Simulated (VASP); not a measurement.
# GaAs (F-43m) in VASP: single point with PBE

Aim: the single point of GaAs with PBE.

Program: VASP 6.6.1. These are calculated values, not measurements. Logs are shortened: lines on timing, memory, paths and dates and some standing lists are left out, and cuts for length are marked.

## 1. The cell of the first run

Symmetry: F-43m, No. 216, cubic system. Conventional cell: a = 5.654 Å, b = 5.654 Å, c = 5.654 Å, α = 90.00°, β = 90.00°, γ = 90.00°. Within 3.2 Å of Ga (site symmetry -43m) lie 4 As at 2.45 Å. Within 3.2 Å of As (site symmetry -43m) lie 4 Ga at 2.45 Å.

## 2. Single point, PBE

Contents of INCAR:

```
SYSTEM = GaAs
PREC = Accurate
ENCUT = 500
EDIFF = 1E-6
ISMEAR = 0
SIGMA = 0.05
LREAL = .FALSE.
LASPH = .TRUE.
NELM = 120
ALGO = Normal
ISIF = 2
LWAVE = .FALSE.
LCHARG = .FALSE.
GGA = PE
NBANDS = 86
GGA_COMPAT = .FALSE.
```

Contents of KPOINTS:

```
Automatic mesh
0
G
  2 2 2
  0 0 0
```

Contents of POSCAR:

```
GaAs
1.0
    0.0000000000      5.6537000000      5.6537000000
    5.6537000000      0.0000000000      5.6537000000
    5.6537000000      5.6537000000      0.0000000000
Ga As
8 8
Direct
    0.0000000000      0.0000000000      0.0000000000
    0.0000000000      0.0000000000      0.5000000000
    0.0000000000      0.5000000000      0.0000000000
    0.0000000000      0.5000000000      0.5000000000
    0.5000000000      0.0000000000      0.0000000000
    0.5000000000      0.0000000000      0.5000000000
    0.5000000000      0.5000000000      0.0000000000
    0.5000000000      0.5000000000      0.5000000000
    0.1250000000      0.1250000000      0.1250000000
    0.1250000000      0.1250000000      0.6250000000
    0.1250000000      0.6250000000      0.1250000000
    0.1250000000      0.6250000000      0.6250000000
    0.6250000000      0.1250000000      0.1250000000
    0.6250000000      0.1250000000      0.6250000000
    0.6250000000      0.6250000000      0.1250000000
    0.6250000000      0.6250000000      0.6250000000
```

Potentials or basis: VASP PAW PBE potentials, release 64 (Ga_d, As).

The run is started by

```bash
> cat potpaw_PBE.64/Ga_d/POTCAR potpaw_PBE.64/As/POTCAR > POTCAR
> mpirun -np 1 vasp_std > vasp.out
```

OUTCAR:

```text
SYSTEM = GaAs
   PREC = Accurate
   ENCUT = 500
   EDIFF = 1E-6
   ISMEAR = 0
   LREAL = .FALSE.
   LASPH = .TRUE.
   NELM = 120
   ISIF = 2
   GGA = PE

 ion  position               nearest neighbor table
   1  0.000  0.000  0.000-   9 2.45  10 2.45  11 2.45  13 2.45
   2  0.000  0.000  0.500-   9 2.45  10 2.45  12 2.45  14 2.45
   3  0.000  0.500  0.000-   9 2.45  11 2.45  12 2.45  15 2.45
   4  0.000  0.500  0.500-  10 2.45  11 2.45  12 2.45  16 2.45
   5  0.500  0.000  0.000-   9 2.45  13 2.45  14 2.45  15 2.45
   6  0.500  0.000  0.500-  10 2.45  13 2.45  14 2.45  16 2.45
[... 8 lines left out ...]
  15  0.625  0.625  0.125-   3 2.45   5 2.45   7 2.45   8 2.45
  16  0.625  0.625  0.625-   4 2.45   6 2.45   7 2.45   8 2.45

  LATTYP: Found a face centered cubic cell.
 ALAT       =    11.3074000000

  Lattice vectors:

 A1 = (   0.0000000000,   5.6537000000,   5.6537000000)
 A2 = (   5.6537000000,   0.0000000000,   5.6537000000)
 A3 = (   5.6537000000,   5.6537000000,   0.0000000000)

Analysis of symmetry for initial positions (statically):
=====================================================================
 Subroutine PRICEL returns following result:

  LATTYP: Found a face centered cubic cell.
 ALAT       =     5.6537000000

  Lattice vectors:

 A1 = (   0.0000000000,   2.8268500000,   2.8268500000)
 A2 = (   2.8268500000,   0.0000000000,   2.8268500000)
 A3 = (   2.8268500000,   2.8268500000,   0.0000000000)

   8 primitive cells build up your supercell.

 Routine SETGRP: Setting up the symmetry group for a
 face centered cubic supercell.

 Subroutine GETGRP returns: Found 24 space group operations
 (whereof 24 operations were pure point group operations)
 out of a pool of 48 trial point group operations.

The static configuration has the point symmetry T_d .

Analysis of symmetry for dynamics (positions and initial velocities):
=====================================================================
 Subroutine PRICEL returns following result:

  LATTYP: Found a face centered cubic cell.
 ALAT       =     5.6537000000

  Lattice vectors:

 A1 = (   0.0000000000,   2.8268500000,   2.8268500000)
 A2 = (   2.8268500000,   0.0000000000,   2.8268500000)
 A3 = (   2.8268500000,   2.8268500000,   0.0000000000)

   8 primitive cells build up your supercell.

 Routine SETGRP: Setting up the symmetry group for a
 face centered cubic supercell.

 Subroutine GETGRP returns: Found 24 space group operations
 (whereof 24 operations were pure point group operations)
 out of a pool of 48 trial point group operations.

The dynamic configuration has the point symmetry T_d .

 Subroutine INISYM returns: Found 24 space group operations
 (whereof 24 operations are pure point group operations),
 and found     8 'primitive' translations

----------------------------------------------------------------------------------------

                                     Primitive cell

  volume of cell :      45.1792

  direct lattice vectors                    reciprocal lattice vectors
     0.000000000  2.826850000  2.826850000    -0.176875321  0.176875321  0.176875321
     2.826850000  0.000000000  2.826850000     0.176875321 -0.176875321  0.176875321
     2.826850000  2.826850000  0.000000000     0.176875321  0.176875321 -0.176875321

  length of vectors
     3.997769609  3.997769609  3.997769609     0.306357042  0.306357042  0.306357042

  position of ions in fractional coordinates (direct lattice)
     0.000000000  0.000000000  0.000000000
     0.250000000  0.250000000  0.250000000

  ion indices of the primitive-cell ions
   primitive index   ion index
                 1           1
                 2           9

----------------------------------------------------------------------------------------

 KPOINTS: Automatic mesh

Automatic generation of k-mesh.
 Grid dimensions read from file:
 generate k-points for:    2    2    2

 Generating k-lattice:

  Cartesian coordinates                     Fractional coordinates (reciprocal lattice)
    -0.044218830  0.044218830  0.044218830     0.500000000  0.000000000  0.000000000
     0.044218830 -0.044218830  0.044218830     0.000000000  0.500000000  0.000000000
     0.044218830  0.044218830 -0.044218830     0.000000000  0.000000000  0.500000000

  Length of vectors
     0.076589260  0.076589260  0.076589260

  Shift w.r.t. Gamma in fractional coordinates (k-lattice)
     0.000000000  0.000000000  0.000000000

 Subroutine IBZKPT returns following result:
 ===========================================

 Found      3 irreducible k-points:

 Following reciprocal coordinates:
            Coordinates               Weight
  0.000000  0.000000  0.000000      1.000000
  0.500000  0.000000  0.000000      4.000000
  0.500000  0.500000  0.000000      3.000000
   k-points           NKPTS =      3   k-points in BZ     NKDIM =      3   number of bands    NBANDS=     86
   number of dos      NEDOS =    301   number of ions     NIONS =     16
   total plane-waves  NPLWV = 216000
   dimension x,y,z NGX =    60 NGY =   60 NGZ =   60
   dimension x,y,z NGXF=   120 NGYF=  120 NGZF=  120
   ions per type =               8   8
   NGX,Y,Z   is equivalent  to a cutoff of  12.48, 12.48, 12.48 a.u.
   NGXF,Y,Z  is equivalent  to a cutoff of  24.95, 24.95, 24.95 a.u.
 SYSTEM =  GaAs
   PREC   = accura    normal or accurate (medium, high low for compatibility)
   ISTART =      0    job   : 0-new  1-cont  2-samecut
   ICHARG =      2    charge: 1-file 2-atom 10-const
   ISPIN  =      1    spin polarized calculation?
   LNONCOLLINEAR =      F non collinear calculations
   LSORBIT =      F    spin-orbit coupling
   LASPH  =      T    aspherical Exc in radial PAW
   ENCUT  =  500.0 eV  36.75 Ry    6.06 a.u.  14.58 14.58 14.58*2*pi/ulx,y,z
   NELM   =    120;   NELMIN=  2; NELMDL= -5     # of ELM steps
   EDIFF  = 0.1E-05   stopping-criterion for ELM
   LREAL  =      F    real-space projection
   EDIFFG = 0.1E-04   stopping-criterion for IOM
   NSW    =      0    number of steps for IOM
   IBRION =     -1    ionic relax: 0-MD 1-quasi-New 2-CG
   NFREE  =      0    steps in history (QN), initial steepest desc. (CG)
   ISIF   =      2    stress and relaxation
   ISYM   =      2    0-nonsym 1-usesym 2-fastsym
   POTIM  = 0.5000    time-step for ionic-motion
   TEBEG  =    0.0;   TEEND  =   0.0 temperature during run
   PSTRESS=    0.0 pullay stress
   NELECT =     144.0000    total number of electrons
   NUPDOWN=      -1.0000    fix difference up-down
   EMIN   =  10.00;   EMAX   =-10.00  energy-range for DOS
   EFERMI =   0.00;   METHOD = LEGACY
   ISMEAR =     0;   SIGMA  =   0.05  broadening in eV -4-tet -1-fermi 0-gaus
   EFERMI_NEDOS =   21; number of points for ismear=-14 and -15
   IALGO  =     38    algorithm
   IMIX   =      4    mixing-type and parameters
     AMIX     =   0.40;   BMIX     =  1.00
     AMIX_MAG =   1.60;   BMIX_MAG =  1.00
  volume/ion in A,a.u.               =      22.59       152.44
  Fermi-wavevector in a.u.,A,eV,Ry     =   1.204628  2.276417 19.743799  1.451128
  Thomas-Fermi vector in A             =   2.340347
   LORBIT       =      0    0 simple, 1 ext, 2 COOP (PROOUT), +10 PAW based schemes
   GGA     = PE    functional components
   LHFCALC =     F    Hartree Fock is set to
   AEXX    =    0.0000 exact exchange contribution
   IVDW    =     0    specifies the selected vdW correction
   LEPSILON=     F    determine dielectric tensor
   LRPA    =     F    only Hartree local field effects (RPA)
 non-spin polarized calculation
 Gauss-broadening in eV      SIGMA  =   0.05
  energy-cutoff  :      500.00
  volume of cell :      361.43
 maximum number of plane-waves:      9257
 NGX is ok and might be reduce to    60

 number of electron     143.9999959 magnetization

 Free energy of the ion-electron system (eV)
  ---------------------------------------------------
  ext. energy  EPLUGINS =         0.00000000
  ---------------------------------------------------
  free energy    TOTEN  =       -64.58518526 eV

  energy without entropy =      -64.58518526  energy(sigma->0) =      -64.58518526

 E-fermi :   4.2129     XC(G=0):  -9.5604

 val. band max:        3.9813317688   @ k =   0.0000   0.0000   0.0000
 cond. band min:       4.4904049908   @ k =   0.0000   0.0000   0.0000
 fundamental gap:      0.5090732220
 Fermi energy:         4.2128806861

 k-point     1 :       0.0000    0.0000    0.0000
  band No.  band energies     occupation
      1     -10.9909      2.00000
      2     -10.9909      2.00000
      3     -10.9909      2.00000
      4     -10.9594      2.00000
      5     -10.9594      2.00000
      6     -10.9594      2.00000
[... 76 lines left out ...]
     83       5.6161      0.00000
     84       7.6754      0.00000

 k-point     2 :       0.5000    0.0000    0.0000
  band No.  band energies     occupation
      1     -10.9710      2.00000
      2     -10.9710      2.00000
      3     -10.9710      2.00000
      4     -10.9710      2.00000
      5     -10.9710      2.00000
      6     -10.9710      2.00000
[... 76 lines left out ...]
     83       8.5527      0.00000
     84       8.5600      0.00000

 k-point     3 :       0.5000    0.5000    0.0000
  band No.  band energies     occupation
      1     -10.9779      2.00000
      2     -10.9779      2.00000
      3     -10.9565      2.00000
      4     -10.9565      2.00000
      5     -10.9565      2.00000
      6     -10.9565      2.00000
[... 76 lines left out ...]
     83       8.6895      0.00000
     84       8.6895      0.00000
 [bands above 84 left out]

------------------------ aborting loop because EDIFF is reached ----------------------------------------

  FORCE on cell =-STRESS in cart. coord.  units (eV):
  Direction    XX          YY          ZZ          XY          YZ          ZX
  --------------------------------------------------------------------------------------
  -------------------------------------------------------------------------------------
  Total        8.4028165      8.4028165      8.4028165     -0.0000000      0.0000000     -0.0000000
  in kB       37.2483624     37.2483624     37.2483624     -0.0000000      0.0000000     -0.0000000
  external PRESSURE =      37.2483624 kB  Pullay stress =       0.0000000 kB

 VOLUME and BASIS-vectors are now :
 -----------------------------------------------------------------------------
  energy-cutoff  :      500.00
  volume of cell :      361.43
      direct lattice vectors                 reciprocal lattice vectors
     0.000000000  5.653700000  5.653700000    -0.088437660  0.088437660  0.088437660
     5.653700000  0.000000000  5.653700000     0.088437660 -0.088437660  0.088437660
     5.653700000  5.653700000  0.000000000     0.088437660  0.088437660 -0.088437660

 POSITION                                       TOTAL-FORCE (eV/Angst)
 -----------------------------------------------------------------------------------
      0.00000      0.00000      0.00000        -0.000000     -0.000000     -0.000000
      2.82685      2.82685      0.00000         0.000000     -0.000000      0.000000
      2.82685      0.00000      2.82685         0.000000      0.000000     -0.000000
      5.65370      2.82685      2.82685         0.000000      0.000000     -0.000000
      0.00000      2.82685      2.82685        -0.000000      0.000000     -0.000000
      2.82685      5.65370      2.82685         0.000000     -0.000000     -0.000000
[... 8 lines left out ...]
      4.24027      4.24027      7.06712         0.000000     -0.000000     -0.000000
      7.06712      7.06712      7.06712        -0.000000      0.000000      0.000000
 -----------------------------------------------------------------------------------
    total drift:                               -0.000001     -0.000001     -0.000000

  FREE ENERGIE OF THE ION-ELECTRON SYSTEM (eV)
  ---------------------------------------------------
  free  energy   TOTEN  =       -64.5851852595 eV

  energy  without entropy=      -64.5851852595  energy(sigma->0) =      -64.58518526
```

Wall time 5 min (1 thread of Intel Xeon 8259CL, shared host); peak memory 0.5 GiB.

What came out:

```
Free energy            : -64.5852 eV
Pressure               : 3.7 GPa
Band gap on the k mesh : 0.51 eV
```

Caveat: the k points lie up to 0.48 Å⁻¹ apart; semilocal functionals underestimate gaps, and a narrow one can read as zero.
